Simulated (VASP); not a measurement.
A run of VASP 6.6.1:

File INCAR:

```
SYSTEM = Ge
ALGO = Normal
EDIFF = 1E-6
ENCUT = 500
GGA = PS
GGA_COMPAT = .FALSE.
ISIF = 2
ISMEAR = 0
LASPH = .TRUE.
LCHARG = .FALSE.
LREAL = .FALSE.
LWAVE = .FALSE.
NBANDS = 21
NELM = 120
PREC = Accurate
SIGMA = 0.01
```

Contents of KPOINTS:

```
k-points
0
G
  12 12 12
  0 0 0
```

The input POSCAR:

```
Ge
1.0
    0.0146380339      2.8515858578      2.8273561693
    2.8515858578      0.0146380339      2.8273561693
    2.8662238916      2.8662238916     -0.0000000001
Ge
2
Direct
    0.0007090107      0.0007090107     -0.0007090107
    0.2492909893      0.2492909893      0.2507090107
```

Potentials or basis: VASP PAW PBE potentials, release 64 (Ge_d).

Command:

```console
$ cat potpaw_PBE.64/Ge_d/POTCAR > POTCAR
$ mpirun -np 1 vasp_std > vasp.out
```

Hardware: 1 thread of Intel Xeon 8481C, on a shared host.

Estimate the wall time of this run.

Run time: 3 min on 1 thread of Intel Xeon 8481C, on a shared host, peak memory 0.32 GiB. Counts: scf iterations 11, k points 280.
